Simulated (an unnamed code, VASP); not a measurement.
Au: VASP beside the unnamed code

The input INCAR:

```
PREC = Accurate ; ENCUT = 520
EDIFF = 1E-6 ; ISMEAR = 0
SIGMA = 0.15 ; LREAL = F
LASPH = T ; NELM = 60
ALGO = Fast ; ISIF = 2
LWAVE = F ; LCHARG = F
GGA = PE ; NBANDS = 12
```

File KPOINTS:

```
Automatic mesh
0
Gamma
  24 24 24
```

File POSCAR:

```
Au
1.0
    0.0000000000      2.1102244230      2.0166676752
    2.1102244230      0.0000000000      2.0166676752
    2.1102244230      2.1102244230      0.0000000000
Au
1
Direct
    0.0000000000      0.0000000000      0.0000000000
```

Input for the unnamed code:

```yaml
crystal:
  lattice:
    - [0.0, 2.110224423, 2.0166676752]
    - [2.110224423, 0.0, 2.0166676752]
    - [2.110224423, 2.110224423, 0.0]
  atoms:
    - { symbol: Au, position: [0.0, 0.0, 0.0] }
basis:
  ecutwfc: 420
kpoints:
  mp_grid: { grid: [24, 24, 24] }
hamiltonian:
  xc: pbe
scf:
  occupations: { method: gaussian, width: 0.15 }
output:
  forces: true
  stress: true
  eigenvalues: true
```

Change from the starting cell: strain +0.015 along x and y, -0.030 along z, atoms carried along.

Alike in both runs: task single point; functional PBE; k mesh 24 × 24 × 24; occupations gaussian, width 0.15 eV; no spin polarisation.

|  | VASP | unnamed code |
| --- | --- | --- |
| version | VASP 6.6.1 | unnamed code |
| potentials or method | VASP PAW PBE potentials, release 64 (Au) | scalar-relativistic, plane waves, PAW |
| plane-wave cutoff (eV) | 520 | 420 |
| valence electrons in the cell | 11 | 19 |

```csv
,VASP,unnamed code,unnamed code less VASP
gap on the k mesh at the Fermi level (eV),none,none,-
pressure (GPa),0.0,0.1,+0.15
"traceless stress, the component that is largest in VASP (GPa)",0.69,0.69,-0.003
```

A gap of «none» marks a metal or a gap that the smearing closes. VASP's potentials hold 11 valence electrons a cell and the unnamed code's 19, so a difference there can come from the potentials and not from the codes.

Spin-orbit coupling is off throughout.

How long it took:

- unnamed code: 6.7 s of wall time on 2 threads of an Intel Xeon Platinum 8259CL (Skylake/Cascade Lake), started by `dft run input.yaml --threads 2 --pin off --max-ram 5120MiB --backend cpu --events-out ev --progress --plain --runs-dir out`.

Each time is that of a single run on a host shared with other jobs, which can slow it. A time includes anything else that the run computed. The unnamed code was a development build. These times show the scale of the cost.
